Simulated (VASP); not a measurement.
# CoSi2 in VASP: single point with PBE

Aim: the single point of CoSi2 with PBE.

All numbers are computed with VASP 6.6.1; they aren't measurements. Logs are shortened: lines on timing, memory, paths and dates and some standing lists are left out, and cuts for length are marked.

**1. The cell of the first run**

The cell holds a slab with vacuum, 3 atoms: a = 3.617 Å, b = 3.617 Å, c = 27.181 Å, α = 90.00°, β = 90.00°, γ = 120.00°.

**2. Single point, PBE**

The input, INCAR:

```
SYSTEM = CoSi2
PREC = Accurate
ENCUT = 520
EDIFF = 1E-6
ISMEAR = 1
SIGMA = 0.1
LREAL = .False.
LASPH = .True.
NELM = 120
ALGO = Normal
ISIF = 2
LWAVE = .False.
LCHARG = .False.
LDIPOL = .True.
IDIPOL = 3
DIPOL = 0.5 0.5 0.600
GGA = PE
NBANDS = 16
GGA_COMPAT = .False.
NELMDL = -8
```

The input, KPOINTS:

```
Automatic mesh
0
Gamma
  12 12 1
  0 0 0
```

The input, POSCAR:

```
CoSi2
1.0
    3.6174700872      0.0000000000      0.0000000000
   -1.8087350436      3.1328209929      0.0000000000
    0.0000000000      0.0000000000     27.1814801316
Si Co
2 1
Direct
    0.0000000000      1.0000000000      0.5725293600
    0.3333333333      0.6666666667      0.6283985815
    0.6666666667      0.3333333333      0.5991665392
```

Potentials or basis: VASP PAW PBE potentials, release 64 (Si, Co).

The run is started by

```bash
> cat potpaw_PBE.64/Si/POTCAR potpaw_PBE.64/Co/POTCAR > POTCAR
> mpirun -np 1 vasp_std > vasp.out
```

OUTCAR:

```text
SYSTEM = CoSi2
   PREC = Accurate
   ENCUT = 520
   EDIFF = 1E-6
   ISMEAR = 1
   LREAL = .False.
   LASPH = .True.
   NELM = 120
   ISIF = 2
   GGA = PE
   NELMDL = -8

 ion  position               nearest neighbor table
   1  0.000  0.000  0.573-   3 2.21   3 2.21   3 2.21   2 2.58   2 2.58   2 2.58
   2  0.333  0.667  0.628-   3 2.23   3 2.23   3 2.23   1 2.58   1 2.58   1 2.58
   3  0.667  0.333  0.599-   1 2.21   1 2.21   1 2.21   2 2.23   2 2.23   2 2.23

  LATTYP: Found a hexagonal cell.
 ALAT       =     3.6174700872
 C/A-ratio  =     7.5139474485

  Lattice vectors:

 A1 = (   3.6174700872,   0.0000000000,   0.0000000000)
 A2 = (  -1.8087350436,   3.1328209929,   0.0000000000)
 A3 = (   0.0000000000,   0.0000000000,  27.1814801316)

Analysis of symmetry for initial positions (statically):
=====================================================================
 Subroutine PRICEL returns:
 Original cell was already a primitive cell.

 Routine SETGRP: Setting up the symmetry group for a
 hexagonal supercell.

 Subroutine GETGRP returns: Found  6 space group operations
 (whereof  6 operations were pure point group operations)
 out of a pool of 24 trial point group operations.

The static configuration has the point symmetry C_3v.

Analysis of symmetry for dynamics (positions and initial velocities):
=====================================================================
 Subroutine PRICEL returns:
 Original cell was already a primitive cell.

 Routine SETGRP: Setting up the symmetry group for a
 hexagonal supercell.

 Subroutine GETGRP returns: Found  6 space group operations
 (whereof  6 operations were pure point group operations)
 out of a pool of 24 trial point group operations.

The dynamic configuration has the point symmetry C_3v.

 Subroutine INISYM returns: Found  6 space group operations
 (whereof  6 operations are pure point group operations),
 and found     1 'primitive' translations

----------------------------------------------------------------------------------------

                                     Primitive cell

  volume of cell :     308.0446

  direct lattice vectors                    reciprocal lattice vectors
     3.617470087  0.000000000  0.000000000     0.276436287  0.159600565  0.000000000
    -1.808735044  3.132820993  0.000000000     0.000000000  0.319201130  0.000000000
     0.000000000  0.000000000 27.181480132     0.000000000  0.000000000  0.036789755

  length of vectors
     3.617470087  3.617470087 27.181480132     0.319201130  0.319201130  0.036789755

  position of ions in fractional coordinates (direct lattice)
     0.000000000  0.000000000  0.572529360
     0.333333333  0.666666667  0.628398582
     0.666666667  0.333333333  0.599166539

  ion indices of the primitive-cell ions
   primitive index   ion index
                 1           1
                 2           2
                 3           3

----------------------------------------------------------------------------------------

 KPOINTS: Automatic mesh

Automatic generation of k-mesh.
 Grid dimensions read from file:
 generate k-points for:   12   12    1

 Generating k-lattice:

  Cartesian coordinates                     Fractional coordinates (reciprocal lattice)
     0.023036357  0.013300047  0.000000000     0.083333333  0.000000000  0.000000000
     0.000000000  0.026600094  0.000000000     0.000000000  0.083333333  0.000000000
     0.000000000  0.000000000  0.036789755     0.000000000  0.000000000  1.000000000

  Length of vectors
     0.026600094  0.026600094  0.036789755

  Shift w.r.t. Gamma in fractional coordinates (k-lattice)
     0.000000000  0.000000000  0.000000000

 Subroutine IBZKPT returns following result:
 ===========================================

 Found     19 irreducible k-points:

 Following reciprocal coordinates:
            Coordinates               Weight
  0.000000  0.000000  0.000000      1.000000
  0.083333 -0.000000  0.000000      6.000000
  0.166667  0.000000  0.000000      6.000000
  0.250000 -0.000000  0.000000      6.000000
  0.333333 -0.000000  0.000000      6.000000
  0.416667 -0.000000  0.000000      6.000000
[... 11 lines left out ...]
  0.333333  0.250000  0.000000     12.000000
  0.333333  0.333333  0.000000      2.000000
   k-points           NKPTS =     19   k-points in BZ     NKDIM =     19   number of bands    NBANDS=     16
   number of dos      NEDOS =    301   number of ions     NIONS =      3
   total plane-waves  NPLWV = 164640
   dimension x,y,z NGX =    28 NGY =   28 NGZ =  210
   dimension x,y,z NGXF=    56 NGYF=   56 NGZF=  420
   ions per type =               2   1
   NGX,Y,Z   is equivalent  to a cutoff of  12.87, 12.87, 12.84 a.u.
   NGXF,Y,Z  is equivalent  to a cutoff of  25.74, 25.74, 25.69 a.u.
 SYSTEM =  CoSi2
   PREC   = accura    normal or accurate (medium, high low for compatibility)
   ISTART =      0    job   : 0-new  1-cont  2-samecut
   ICHARG =      2    charge: 1-file 2-atom 10-const
   ISPIN  =      1    spin polarized calculation?
   LNONCOLLINEAR =      F non collinear calculations
   LSORBIT =      F    spin-orbit coupling
   LASPH  =      T    aspherical Exc in radial PAW
   ENCUT  =  520.0 eV  38.22 Ry    6.18 a.u.   6.73  6.73 50.54*2*pi/ulx,y,z
   NELM   =    120;   NELMIN=  2; NELMDL= -8     # of ELM steps
   EDIFF  = 0.1E-05   stopping-criterion for ELM
   LREAL  =      F    real-space projection
   EDIFFG = 0.1E-04   stopping-criterion for IOM
   NSW    =      0    number of steps for IOM
   IBRION =     -1    ionic relax: 0-MD 1-quasi-New 2-CG
   NFREE  =      0    steps in history (QN), initial steepest desc. (CG)
   ISIF   =      2    stress and relaxation
   ISYM   =      2    0-nonsym 1-usesym 2-fastsym
   POTIM  = 0.5000    time-step for ionic-motion
   TEBEG  =    0.0;   TEEND  =   0.0 temperature during run
   PSTRESS=    0.0 pullay stress
   NELECT =      17.0000    total number of electrons
   NUPDOWN=      -1.0000    fix difference up-down
   EMIN   =  10.00;   EMAX   =-10.00  energy-range for DOS
   EFERMI =   0.00;   METHOD = LEGACY
   ISMEAR =     1;   SIGMA  =   0.10  broadening in eV -4-tet -1-fermi 0-gaus
   EFERMI_NEDOS =   21; number of points for ismear=-14 and -15
   IALGO  =     38    algorithm
   IMIX   =      4    mixing-type and parameters
     AMIX     =   0.40;   BMIX     =  1.00
     AMIX_MAG =   1.60;   BMIX_MAG =  1.00
  volume/ion in A,a.u.               =     102.68       692.93
  Fermi-wavevector in a.u.,A,eV,Ry     =   0.623285  1.177838  5.285646  0.388484
  Thomas-Fermi vector in A             =   1.683438
   LORBIT       =      0    0 simple, 1 ext, 2 COOP (PROOUT), +10 PAW based schemes
   GGA     = PE    functional components
   LHFCALC =     F    Hartree Fock is set to
   AEXX    =    0.0000 exact exchange contribution
   IVDW    =     0    specifies the selected vdW correction
   LEPSILON=     F    determine dielectric tensor
   LRPA    =     F    only Hartree local field effects (RPA)
 non-spin polarized calculation
 Methfessel and Paxton  Order N= 1 SIGMA  =   0.10
  energy-cutoff  :      520.00
  volume of cell :      308.04
 maximum number of plane-waves:      8335
 NGX is ok and might be reduce to    28
   NGX = 13   NGY = 13   NGZ =101

 number of electron      17.0000001 magnetization

 dipolmoment           0.000000      0.000000     -0.008071 electrons x Angstroem

 Free energy of the ion-electron system (eV)
  ---------------------------------------------------
  ext. energy  EPLUGINS =         0.00000000
  ---------------------------------------------------
  free energy    TOTEN  =       -16.97756639 eV

  energy without entropy =      -16.97612847  energy(sigma->0) =      -16.97708708

 E-fermi :  -2.6303     XC(G=0):  -2.1274

 val. band max:       -2.7013159909   @ k =   0.3333   0.2500   0.0000
 cond. band min:      -2.6039669732   @ k =   0.2500   0.0833   0.0000
 fundamental gap:      0.0973490177
 Fermi energy:        -2.6302769459

 k-point     1 :       0.0000    0.0000    0.0000
  band No.  band energies     occupation
      1     -14.1972      2.00000
      2      -8.2012      2.00000
      3      -6.4512      2.00000
      4      -6.4512      2.00000
      5      -5.1369      2.00000
      6      -4.2160      2.00000
[... 8 lines left out ...]
     15       1.8353      0.00000
     16       2.0318      0.00000

 k-point     2 :       0.0833   -0.0000    0.0000
  band No.  band energies     occupation
      1     -14.0934      2.00000
      2      -8.1866      2.00000
      3      -6.5244      2.00000
      4      -6.3957      2.00000
      5      -5.0833      2.00000
      6      -4.2351      2.00000
[... 8 lines left out ...]
     15       2.2716      0.00000
     16       2.3339      0.00000

 k-point     3 :       0.1667    0.0000    0.0000
  band No.  band energies     occupation
      1     -13.7850      2.00000
      2      -8.1950      2.00000
      3      -6.6914      2.00000
      4      -6.2313      2.00000
      5      -4.9351      2.00000
      6      -4.2857      2.00000
[... 8 lines left out ...]
     15       2.5765      0.00000
     16       3.0252      0.00000

 k-point     4 :       0.2500   -0.0000    0.0000
  band No.  band energies     occupation
      1     -13.2813      2.00000
      2      -8.3980      2.00000
      3      -6.8013      2.00000
      4      -5.9653      2.00000
      5      -4.7380      2.00000
      6      -4.3495      2.00000
[... 8 lines left out ...]
     15       2.9527      0.00000
     16       3.1743      0.00000
[... 229 lines left out ...]
 k-point    17 :       0.2500    0.2500    0.0000
  band No.  band energies     occupation
      1     -11.6137      2.00000
      2      -9.4173      2.00000
      3      -6.5682      2.00000
      4      -6.3241      2.00000
      5      -5.4316      2.00000
      6      -4.4523      2.00000
[... 8 lines left out ...]
     15       4.4972      0.00000
     16       4.7327      0.00000

 k-point    18 :       0.3333    0.2500    0.0000
  band No.  band energies     occupation
      1     -10.8668      2.00000
      2      -9.9557      2.00000
      3      -7.1140      2.00000
      4      -6.0987      2.00000
      5      -5.5666      2.00000
      6      -4.3750      2.00000
[... 8 lines left out ...]
     15       5.0237      0.00000
     16       5.1429      0.00000

 k-point    19 :       0.3333    0.3333    0.0000
  band No.  band energies     occupation
      1     -10.3078      2.00000
      2     -10.3061      2.00000
      3      -7.4777      2.00000
      4      -5.8889      2.00000
      5      -5.8142      2.00000
      6      -4.2603      2.00000
[... 8 lines left out ...]
     15       6.2013      0.00000
     16       6.2084      0.00000

------------------------ aborting loop because EDIFF is reached ----------------------------------------

 vacuum level on the upper side and lower side of the slab       (xc-potential included)        -0.071         0.056

  FORCE on cell =-STRESS in cart. coord.  units (eV):
  Direction    XX          YY          ZZ          XY          YZ          ZX
  --------------------------------------------------------------------------------------
  -------------------------------------------------------------------------------------
  Total        2.7654933      2.7654933     -0.4988645      0.0000000      0.0000000     -0.0000000
  in kB       14.3836651     14.3836651     -2.5946547      0.0000000      0.0000000     -0.0000000
  external PRESSURE =       8.7242252 kB  Pullay stress =       0.0000000 kB

 VOLUME and BASIS-vectors are now :
 -----------------------------------------------------------------------------
  energy-cutoff  :      520.00
  volume of cell :      308.04
      direct lattice vectors                 reciprocal lattice vectors
     3.617470087  0.000000000  0.000000000     0.276436287  0.159600565  0.000000000
    -1.808735044  3.132820993  0.000000000     0.000000000  0.319201130  0.000000000
     0.000000000  0.000000000 27.181480132     0.000000000  0.000000000  0.036789755

 POSITION                                       TOTAL-FORCE (eV/Angst)
 -----------------------------------------------------------------------------------
      0.00000      0.00000     15.56220        -0.000000      0.000000      0.129128
     -0.00000      2.08855     17.08080         0.000000      0.000000     -0.505916
      1.80874      1.04427     16.28623        -0.000000      0.000000      0.376788
 -----------------------------------------------------------------------------------
    total drift:                               -0.000000      0.000000      0.000610

  FREE ENERGIE OF THE ION-ELECTRON SYSTEM (eV)
  ---------------------------------------------------
  free  energy   TOTEN  =       -16.9775663866 eV

  energy  without entropy=      -16.9761284689  energy(sigma->0) =      -16.97708708

 vacuum level on the upper side and lower side of the slab         1.731         1.860
```

Run time: 4.4 min. Hardware: 1 thread of Intel Xeon 8481C, shared host; peak memory 0.46 GiB.

What came out:

```yaml
Free_energy: -16.9776 eV
Largest_force: 0.506 eV/Å
Band_gap_on_the_k_mesh: zero (an odd number of electrons rules out a gap without spin polarisation)
```

Forces on the atoms (eV/Å):
```
Si   0.000  0.000  0.129
Si   0.000  0.000 -0.506
Co   0.000  0.000  0.377
```

Caveat: an odd number of electrons without spin polarisation forces a metal; a magnetic or distorted state may lie lower. Spin polarisation is off, so any magnetic state and its effect on volume and gap are missing.

The gap in the log of VASP goes by the Fermi energy; the results here count the filled bands.